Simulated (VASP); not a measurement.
Crystal: K.

```
K
1.0
    -2.61250    2.61250    2.61250
     2.61250   -2.61250    2.61250
     2.61250    2.61250   -2.61250
K
1
Direct
  0.00000 0.00000 0.00000
```

| Property | Result |
| --- | --- |
| Program | VASP 6.6.1 |
| Task | relaxation of cell and atoms |
| Functional | LDA |
| Potentials or basis | VASP PAW LDA potentials, release 64 (K_sv) |
| Cutoff | 500 eV |
| k mesh | 9 × 9 × 9 |
| Occupations | fermi-dirac, width 0.1 eV |
| Spin | no spin polarisation |

At the start: pressure -0.4 GPa; volume 71.32 Å³/atom.

Problem. How do energy, volume and symmetry change on relaxing?

Solution. Over 3 steps the energy falls by 10.0 meV/atom and the volume is 64.22 Å³/atom (-10.0 %); space group Im-3m (No. 229, to 0.1 Å) before and after.

The path:
```csv
step,energy change (eV),largest force (eV/Å),pressure (GPa),volume (Å³)
1,0.0000,0.0000,-0.40,71.32
2,-0.0041,0.0000,-0.32,69.50
3,-0.0100,0.0000,-0.02,64.22
```

Final structure:
```yaml
crystal:
  lattice:
    - [-2.52276, 2.52276, 2.52276]
    - [2.52276, -2.52276, 2.52276]
    - [2.52276, 2.52276, -2.52276]
  atoms:
    - { symbol: K, position: [0.00000, 0.00000, 0.00000] }
```

Timing: the LDA cell relaxation behind this needed 34 s on one MPI rank of Intel Xeon (Emerald Rapids). The command was `mpirun -np 1 vasp_std > vasp.out`. The host was shared with other jobs, which can slow a run.
